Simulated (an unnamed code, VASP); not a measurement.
**Two plane-wave programs on HfNbTe4**

The input INCAR:

```
SYSTEM = HfNbTe4
PREC = Accurate
ENCUT = 600
EDIFF = 1E-6
ISMEAR = 0
SIGMA = 0.1
LREAL = .FALSE.
LASPH = .TRUE.
NELM = 150
ALGO = Normal
ISIF = 3
LWAVE = .FALSE.
LCHARG = .FALSE.
ISPIN = 2
MAGMOM = 0 1.38 0 0 0 0
LORBIT = 11
LMAXMIX = 4
GGA = PE
IBRION = 2
NSW = 100
EDIFFG = -0.01
KPAR = 4
```

The input KPOINTS:

```
Automatic mesh
0
G
  8 8 6
  0 0 0
```

The input POSCAR:

```
HfNbTe4
1.0
    4.9538770553      0.0000000000      0.0000000000
    0.0000000000      4.9538770553      0.0000000000
    0.0000000000      0.0000000000      6.9733324882
Hf Nb Te
1 1 4
Direct
    0.0000000000      0.0000000000      0.5000000000
    0.5000000000      0.5000000000      0.0000000000
    0.0000000000      0.5000000000      0.2432698895
    0.5000000000      0.0000000000      0.2432698895
    0.0000000000      0.5000000000      0.7567301105
    0.5000000000      0.0000000000      0.7567301105
```

Input for the unnamed code:

```yaml
crystal:
  lattice:
    - [4.9538770553, 0.0, 0.0]
    - [0.0, 4.9538770553, 0.0]
    - [0.0, 0.0, 6.9733324882]
  atoms:
    - { symbol: Hf, position: [0.0, 0.0, 0.5] }
    - { symbol: Nb, position: [0.5, 0.5, 0.0], spin: 1.38 }
    - { symbol: Te, position: [0.0, 0.5, 0.2432698895] }
    - { symbol: Te, position: [0.5, 0.0, 0.2432698895] }
    - { symbol: Te, position: [0.0, 0.5, 0.7567301105] }
    - { symbol: Te, position: [0.5, 0.0, 0.7567301105] }
basis:
  ecutwfc: 420
kpoints:
  mp_grid: { grid: [8, 8, 6] }
hamiltonian:
  xc: pbe
scf:
  occupations: { method: gaussian, width: 0.1 }
output:
  forces: true
  stress: true
  eigenvalues: true
  populations: true
magnetization:
  spin_polarized: true
relax:
  adjacent_minimum: "off"
  f_tol: 0.01
  max_steps: 80
  cell: { stress_tol: 0.05 }
```

Change from the starting cell: species swapped into the BaSrI4 type (P4/mmm, No. 123).

Alike in both runs: task relaxation of cell and atoms; functional PBE; k mesh 8 × 8 × 6; occupations gaussian, width 0.1 eV; collinear spin.

|  | VASP | unnamed code |
| --- | --- | --- |
| version | VASP 6.6.1 | unnamed code |
| potentials or method | VASP PAW PBE potentials, release 64 (Hf_pv, Nb_sv, Te) | scalar-relativistic, plane waves, PAW |
| plane-wave cutoff (eV) | 600 | 420 |
| valence electrons in the cell | 47 | 103 |

```tsv
	VASP	unnamed code	unnamed code less VASP
gap on the k mesh at the Fermi level, each at its own relaxed structure (eV)	none	none	-
net moment per atom (μB)	0.32	0.32	0.000
size of the moment on the site where the two differ most (μB)	1.29	1.36	+0.072
relaxed volume (Å³/atom)	28.57	28.64	+0.076
relaxed length of the cell vector where the two differ most in proportion (Å)	4.953	4.958	+0.0055
```

Site moments also hang on the region over which each program counts them. A gap of «none» marks a metal or a gap that the smearing closes. VASP's potentials hold 47 valence electrons a cell and the unnamed code's 103, so a difference there can come from the potentials and not from the codes.

Spin-orbit coupling is off throughout.

Cost of the runs:

|  | unnamed code | VASP |
| --- | --- | --- |
| wall time | 9.2 min | not given |
| run on | 1 thread | 4 cores (one MPI rank each) |
| processor | Arm Neoverse V1 | Intel Xeon Platinum 8488C (Sapphire Rapids) |
| launch command | `dft run input.yaml --threads 1 --pin off --max-ram 2560MiB --backend cpu --events-out ev --progress --plain --runs-dir out` | `mpirun -np 4 vasp_std > vasp.out` |

Each run was timed once on a host shared with other jobs, which can slow it. The unnamed code's time covers its whole relaxation, of 4 steps. The unnamed code was a development build.
